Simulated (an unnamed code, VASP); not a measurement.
# Ga2SiS in VASP and in the unnamed code

```xyz
4
Lattice="3.7122 0.0000 0.0000 0.0000 3.7122 0.0000 0.0000 0.0000 5.3232" Properties=species:S:1:pos:R:3 pbc="T T T"
Ga    0.0000    0.0000    2.6616
Ga    1.8561    1.8561    2.6616
Si    0.0000    0.0000    0.0000
S     1.8561    1.8561    0.0000
```

Alike in both runs: functional PBE; k mesh 12 × 12 × 10; occupations gaussian, width 0.1 eV; no spin polarisation.

The unnamed code relaxed the structure, and its values are those at the end. VASP's run is a single point on that final structure, the one shown.

|  | VASP | unnamed code |
| --- | --- | --- |
| version | VASP 6.6.1 | unnamed code |
| potentials or method | VASP PAW PBE potentials, release 64 (Ga_d, Si, S) | scalar-relativistic, plane waves, PAW |
| plane-wave cutoff (eV) | 520 | 420 |
| valence electrons in the cell | 36 | 36 |

```csv
,VASP,unnamed code,unnamed code less VASP
gap on the k mesh at the Fermi level (eV),none,none,-
pressure (GPa),0.1,0.0,-0.06
```

A gap of «none» marks a metal or a gap that the smearing closes. The functional is the same, so the differences come from potentials, cutoffs and numerics.

How long it took:

|  | VASP | unnamed code |
| --- | --- | --- |
| wall time | not given | 178 s |
| run on | 1 core | 1 thread |
| processor | Intel Xeon 6975P-C (Granite Rapids) | Intel Xeon at 2.5 GHz (Skylake/Cascade Lake) |
| launch command | `mpirun -np 1 vasp_std > vasp.out` | `dft run input.yaml --threads 1 --pin off --max-ram 2560MiB --backend cpu --events-out ev --progress --plain --runs-dir out` |

Each run was timed once on a shared host, so it is rough. The unnamed code's time covers its whole relaxation, of 4 steps. The unnamed code was a development build.
